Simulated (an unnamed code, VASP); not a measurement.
## Ta: VASP beside the unnamed code

The input INCAR:

```
  ALGO = Normal
  EDIFF = 1E-8
  ENCUT = 520
  GGA = PS
  ISIF = 2
  ISMEAR = -1
  LASPH = T
  LCHARG = F
  LEFG = T
  LREAL = F
  LWAVE = F
  NBANDS = 12
  NELM = 100
  PREC = Accurate
  SIGMA = 0.08
```

KPOINTS

```
k-points
0
Gamma
  17 17 17
```

File POSCAR:

```
Ta
1.0
   -1.7008184000      1.6512800000      1.6512800000
    1.6512800000     -1.7008184000      1.6512800000
    1.6512800000      1.6512800000     -1.7008184000
Ta
1
Direct
    0.0000000000      0.0000000000      0.0000000000
```

Input for the unnamed code:

```yaml
crystal:
  lattice:
    - [-1.7008184, 1.65128, 1.65128]
    - [1.65128, -1.7008184, 1.65128]
    - [1.65128, 1.65128, -1.7008184]
  atoms:
    - { symbol: Ta, position: [0.0, 0.0, 0.0] }
kpoints:
  mp_grid: { grid: [17, 17, 17] }
scf:
  occupations: { method: fermi_dirac, width: 0.08 }
hamiltonian:
  xc: pbesol
  pseudopotentials: { kind: all_electron, datasets: crystal }
output:
  forces: true
  stress: true
  eigenvalues: true
  efg: { contact_densities: true }
```

Change from the starting cell: equal xy, yz and zx shear strains of -3 %, crystal datasets.

Alike in both runs: task electric field gradients; functional PBEsol; k mesh 17 × 17 × 17; occupations fermi-dirac, width 0.08 eV; no spin polarisation.

```csv
,VASP,unnamed code
version,VASP 6.6.1,unnamed code
potentials or method,"VASP PAW PBE potentials, release 64 (Ta_pv), cutoff 520 eV","all-electron PAW with datasets made for the crystal, scalar-relativistic"
```

VASP gave:

```
pressure (GPa)                                                : -3.3
traceless stress, the component that is largest in VASP (GPa) : 2.04
size of Vzz on the site where it differs most (V/Å²)          : 53.6
```

**Question.** What did the unnamed code give for the same quantities?

**Answer.** Pressure (GPa): -3.5; traceless stress, the component that is largest in VASP (GPa): 2.00; size of Vzz on the site where it differs most (V/Å²): 41.0.

VASP's potentials were made for PBE, not for PBEsol. The unnamed code ran all-electron here, and VASP with PAW potentials.

Neither program's run includes spin-orbit coupling.

How long it took:

|  | VASP | unnamed code |
| --- | --- | --- |
| wall time | not given | 45 s |
| run on | 1 core | 1 thread |
| processor | Intel Xeon Platinum 8259CL (Skylake/Cascade Lake) | Arm Neoverse V1 |
| launch command | `mpirun -np 1 vasp_std > vasp.out` | `dft run input.yaml --threads 1 --pin off --max-ram 3072MiB --backend cpu --events-out ev --progress --plain --runs-dir out` |

Each run was timed once on a shared host, so it is rough. A run may also have computed things that aren't shown. The unnamed code was a development build. These times show the scale of the cost.
